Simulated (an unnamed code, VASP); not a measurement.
Two plane-wave programs on Ti

File INCAR:

```
PREC = Accurate ; ENCUT = 500
EDIFF = 1E-6 ; ISMEAR = 1
SIGMA = 0.1 ; LREAL = False
LASPH = True ; NELM = 120
ALGO = Normal ; ISIF = 2
LWAVE = False ; LCHARG = False
GGA = PS ; NBANDS = 110
GGA_COMPAT = False
```

File KPOINTS:

```
regular mesh
0
Gamma
  4 4 2
```

File POSCAR:

```
Ti
1.0
    5.8787149787      0.0000000578      0.0000000000
   -2.9393575394      5.0911164843      0.0000000000
    0.0000000000      0.0000000000      9.2970418656
Ti
16
Direct
    0.1666666666      0.3333333334      0.1250000000
    0.3333333334      0.1666666666      0.3750000000
    0.1666666666      0.3333333334      0.6250000000
    0.3333333334      0.1666666666      0.8750000000
    0.1666666666      0.8333333333      0.1250000000
    0.3333333334      0.6666666666      0.3750000000
    0.1666666666      0.8333333333      0.6250000000
    0.3333333334      0.6666666666      0.8750000000
    0.6666666666      0.3333333334      0.1250000000
    0.8333333333      0.1666666666      0.3750000000
    0.6666666666      0.3333333334      0.6250000000
    0.8333333333      0.1666666666      0.8750000000
    0.6666666666      0.8333333333      0.1250000000
    0.8333333333      0.6666666666      0.3750000000
    0.6666666666      0.8333333333      0.6250000000
    0.8333333333      0.6666666666      0.8750000000
```

Input for the unnamed code:

```yaml
crystal:
  lattice:
    - [5.8787149787, 5.78e-08, 0.0]
    - [-2.9393575394, 5.0911164843, 0.0]
    - [0.0, 0.0, 9.2970418656]
  atoms:
    - { symbol: Ti, position: [0.1666666666, 0.3333333334, 0.125] }
    - { symbol: Ti, position: [0.3333333334, 0.1666666666, 0.375] }
    - { symbol: Ti, position: [0.1666666666, 0.3333333334, 0.625] }
    - { symbol: Ti, position: [0.3333333334, 0.1666666666, 0.875] }
    - { symbol: Ti, position: [0.1666666666, 0.8333333333, 0.125] }
    - { symbol: Ti, position: [0.3333333334, 0.6666666666, 0.375] }
    - { symbol: Ti, position: [0.1666666666, 0.8333333333, 0.625] }
    - { symbol: Ti, position: [0.3333333334, 0.6666666666, 0.875] }
    - { symbol: Ti, position: [0.6666666666, 0.3333333334, 0.125] }
    - { symbol: Ti, position: [0.8333333333, 0.1666666666, 0.375] }
    - { symbol: Ti, position: [0.6666666666, 0.3333333334, 0.625] }
    - { symbol: Ti, position: [0.8333333333, 0.1666666666, 0.875] }
    - { symbol: Ti, position: [0.6666666666, 0.8333333333, 0.125] }
    - { symbol: Ti, position: [0.8333333333, 0.6666666666, 0.375] }
    - { symbol: Ti, position: [0.6666666666, 0.8333333333, 0.625] }
    - { symbol: Ti, position: [0.8333333333, 0.6666666666, 0.875] }
basis:
  ecutwfc: 420
  xc_grid: 2
hamiltonian:
  xc: pbesol
  pseudopotentials: { kind: paw, paw: { folder: soft_1 } }
kpoints:
  mp_grid: { grid: [4, 4, 2] }
scf:
  occupations: { method: methfessel_paxton, width: 0.1 }
  max_iter: 120
output:
  forces: true
  stress: true
```

Alike in both runs: task single point; functional PBEsol; k mesh 4 × 4 × 2; occupations methfessel-paxton of order 1, width 0.1 eV; no spin polarisation.

|  | VASP | unnamed code |
| --- | --- | --- |
| version | VASP 6.6.1 | unnamed code |
| potentials or method | VASP PAW PBE potentials, release 64 (Ti_sv) | plane-wave PAW DFT |
| plane-wave cutoff (eV) | 500 | 420 |
| valence electrons in the cell | 192 | 192 |

The unnamed code gave:

- pressure (GPa): -4.6
- traceless stress, the component that is largest in VASP (GPa): -0.35

Question: Which values does VASP return?

Answer: Pressure (GPa): -4.9; traceless stress, the component that is largest in VASP (GPa): -0.38.

VASP's potentials were made for PBE, not for PBEsol, and the unnamed code warns of the same on its side.

Cost of the runs:

|  | unnamed code | VASP |
| --- | --- | --- |
| wall time | 2.5 s | not given |
| run on | 8 threads | 1 core |
| processor | Arm Neoverse V1 | virtual AMD Turin |
| launch command | `dft run input.yaml --threads 8 --pin off --max-ram 19783MiB --backend cpu --events-out ev --progress --plain --runs-dir out` | `mpirun -np 1 vasp_std > vasp.out` |

Each run was timed once on a host shared with other jobs, which can slow it. A run may also have computed things that aren't shown. The unnamed code was a development build. These times show the scale of the cost.
